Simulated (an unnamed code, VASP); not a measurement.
**AgCl: VASP beside the unnamed code**

Contents of POSCAR:

```
AgCl
1.0
    0.0000000000      2.7731500000      2.6622240000
    2.7731500000      0.0000000000      2.6622240000
    2.7731500000      2.7731500000      0.0000000000
Ag Cl
1 1
Direct
    0.5000000000      0.5000000000      0.5000000000
    0.0000000000      0.0000000000      0.0000000000
```

File INCAR.step1:

```
SYSTEM = AgCl
ALGO = Normal ; EDIFF = 1E-5
ENCUT = 550 ; GGA = PE
GGA_COMPAT = .FALSE. ; ISMEAR = 0
LASPH = .TRUE. ; LCHARG = .FALSE.
LREAL = .FALSE. ; LWAVE = .TRUE.
NBANDS = 16 ; NELM = 120
PREC = Accurate ; SIGMA = 0.05
```

Contents of INCAR.step2:

```
SYSTEM = AgCl
ALGO = Normal ; EDIFF = 1E-6
ENCUT = 550 ; GGA_COMPAT = .FALSE.
ISIF = 2 ; ISMEAR = 0
ISTART = 1 ; LASPH = .TRUE.
LCHARG = .FALSE. ; LMIXTAU = .TRUE.
LREAL = .FALSE. ; LWAVE = .FALSE.
METAGGA = R2SCAN ; NBANDS = 16
NELM = 120 ; PREC = Accurate
SIGMA = 0.05
```

File KPOINTS:

```
k-points
0
G
  8 8 8
  0 0 0
```

Input for the unnamed code:

```yaml
crystal:
  lattice:
    - [0.0, 2.77315, 2.662224]
    - [2.77315, 0.0, 2.662224]
    - [2.77315, 2.77315, 0.0]
  atoms:
    - { symbol: Ag, position: [0.5, 0.5, 0.5] }
    - { symbol: Cl, position: [0.0, 0.0, 0.0] }
basis:
  ecutwfc: 500
kpoints:
  mp_grid: { grid: [8, 8, 8] }
hamiltonian:
  xc: r2scan
scf:
  occupations: { method: gaussian, width: 0.05 }
output:
  forces: true
  stress: true
  eigenvalues: true
```

Change from the starting cell: strain +0.000 along x and y, -0.040 along z, atoms carried along.

Alike in both runs: task single point; functional r2SCAN; k mesh 8 × 8 × 8; occupations gaussian, width 0.05 eV; no spin polarisation.

```csv
,VASP,unnamed code
version,VASP 6.6.1,unnamed code
potentials or method,"VASP PAW PBE potentials, release 64 (Ag, Cl)","scalar-relativistic, plane waves, PAW"
plane-wave cutoff (eV),550,500
valence electrons in the cell,18,26
```

```csv
,VASP,unnamed code,unnamed code less VASP
gap on the k mesh at the Fermi level (eV),1.30,1.35,+0.053
least direct gap on the mesh (eV),3.85,3.90,+0.045
pressure (GPa),2.4,2.4,+0.06
"traceless stress, the component that is largest in VASP (GPa)",1.18,1.20,+0.023
```

VASP's potentials were made for PBE, not for r2SCAN. VASP's potentials hold 18 valence electrons a cell and the unnamed code's 26, so a difference there can come from the potentials and not from the codes.

Time and hardware:

- unnamed code: 6.6 s of wall time on 1 thread of an Arm Neoverse V1, started by `dft run input.yaml --threads 1 --pin off --max-ram 2560MiB --backend cpu --events-out ev --progress --plain --runs-dir out`.

Each run was timed once on a shared host, so it is rough. A time includes anything else that the run computed. The unnamed code was a development build. These times show the scale of the cost.
